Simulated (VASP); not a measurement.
Input of a VASP 6.6.1 run:

The input INCAR:

```
SYSTEM = B15HN16
PREC = Accurate ; ENCUT = 520
EDIFF = 1E-6 ; ISMEAR = -1
SIGMA = 0.01 ; LREAL = Auto
LASPH = .True. ; NELM = 120
ALGO = Normal ; ISIF = 2
LWAVE = .False. ; LCHARG = .False.
GGA = PE ; NBANDS = 85
NELECT = 128.0 ; GGA_COMPAT = .False.
```

The input KPOINTS:

```
Automatic mesh
0
Gamma
  1 1 1
  0 0 0
```

POSCAR

```
B15HN16
1.0
   -3.6241103844      3.6241103844     -3.6241103844
    3.6241103844      3.6241103844      3.6241103844
    3.6241103844     -3.6241103844     -3.6241103844
B N H
15 16 1
Direct
   -0.0028543827     -0.0028402092     -0.0032471133
    0.0084993400      0.2509129028      0.7532152239
    0.0085018198      0.5031073382      0.5010246144
   -0.0028539537      0.7466426811      0.2472698365
    0.2508993075      0.0085139805      0.7532183697
    0.2508996914      0.5031059046      0.2586227922
    0.2496384255      0.7498929338      0.0000004173
    0.5030922475      0.0085134106      0.5010219480
    0.5030934634      0.2509131548      0.2586229235
    0.4915672873      0.4915815133     -0.0050240445
    0.4915690472      0.7448703325      0.7416920374
    0.7466272782     -0.0028443234      0.2472652790
    0.7498806230      0.2496555108      0.0000043321
    0.7448514338      0.4915804316      0.7416900014
    0.7498772009      0.7498951054      0.4997637835
   -0.0158391535     -0.0158285041      0.2342821710
   -0.0024270576      0.2495405104      0.0025820970
    0.0056400140      0.5026459936      0.7527541327
   -0.0024270813      0.7524701797      0.4996501080
    0.2495231817     -0.0024158120      0.0025772947
    0.2494363138      0.2494503440      0.7712352789
    0.2494380582      0.5211253922      0.4995606739
    0.2495254506      0.7524684781      0.2476951300
    0.5026305731      0.0056534855      0.7527547774
    0.5211102676      0.2494485671      0.4995578735
    0.5026286081      0.5026456769      0.2557626060
    0.4974080890      0.7486665150     -0.0012259314
    0.7524573140     -0.0024145195      0.4996483105
    0.7524564544      0.2495389734      0.2476938616
    0.7486522680      0.4974254665     -0.0012245896
    0.7486509603      0.7486676601      0.7475329987
    0.1514297092      0.1514444214      0.4015532968
```

Potentials or basis: VASP PAW PBE potentials, release 64 (B, N, H).

The run is started by

```console
$ cat potpaw_PBE.64/B/POTCAR potpaw_PBE.64/N/POTCAR potpaw_PBE.64/H/POTCAR > POTCAR
$ mpirun -np 1 vasp_gam > vasp.out
```

(1) What does it give for the largest force?

## Answers

(1) 0.237 eV/Å.

Caveat: the k points lie up to 1.23 Å⁻¹ apart, too coarse for converged energies, forces and pressures; the cell carries a net charge on a neutralising background, which shifts energy and pressure.

Run time: the PBE single point behind this (32 atoms in its input) took 53 s (wall time) on one MPI rank of Intel Xeon (Emerald Rapids). The host was shared with other jobs.
